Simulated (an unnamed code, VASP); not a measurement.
# Two plane-wave programs on Hf3H8

```
CELL_PARAMETERS angstrom
4.65428 0.00000 0.00000
0.00000 4.65428 0.00000
0.00000 0.00000 4.65428
ATOMIC_POSITIONS crystal
Hf 0.50000 0.00000 0.00000
Hf 0.00000 0.50000 0.00000
Hf 0.00000 0.00000 0.50000
H 0.74521 0.74521 0.74521
H 0.25479 0.25479 0.74521
H 0.25479 0.74521 0.25479
H 0.74521 0.25479 0.25479
H 0.74521 0.74521 0.25479
H 0.25479 0.25479 0.25479
H 0.74521 0.25479 0.74521
H 0.25479 0.74521 0.74521
```

Alike in both runs: functional PBE; k mesh 8 × 8 × 8; occupations gaussian, width 0.1 eV; no spin polarisation.

The unnamed code relaxed the structure, and its values are those at the end. VASP's run is a single point on that final structure, the one shown.

|  | VASP | unnamed code |
| --- | --- | --- |
| version | VASP 6.6.1 | unnamed code |
| potentials or method | VASP PAW PBE potentials, release 64 (Hf_pv, H) | scalar-relativistic, plane waves, PAW |
| plane-wave cutoff (eV) | 520 | 420 |
| valence electrons in the cell | 38 | 86 |

The unnamed code gave:

| Item | Value |
| --- | --- |
| gap on the k mesh at the Fermi level (eV) | none |
| pressure (GPa) | 0.0 |
| rms of the force components (eV/Å) | 0.000 |

**Question.** Which values does VASP return?

**Answer.** gap on the k mesh at the Fermi level (eV): none; pressure (GPa): -0.7; rms of the force components (eV/Å): 0.006.

A gap of «none» marks a metal or a gap that the smearing closes. VASP's potentials hold 38 valence electrons a cell and the unnamed code's 86, so a difference there can come from the potentials and not from the codes.

Neither program's run includes spin-orbit coupling.

Cost of the runs:

- unnamed code: 7.9 s of wall time on 4 threads of an Arm Neoverse V1, started by `dft run input.yaml --threads 4 --pin off --max-ram 8192MiB --backend cpu --events-out ev --progress --plain --runs-dir out`.

Each time is that of a single run on a shared host, so it is rough. The unnamed code's time covers its whole relaxation, of 2 steps. The unnamed code was a development build.
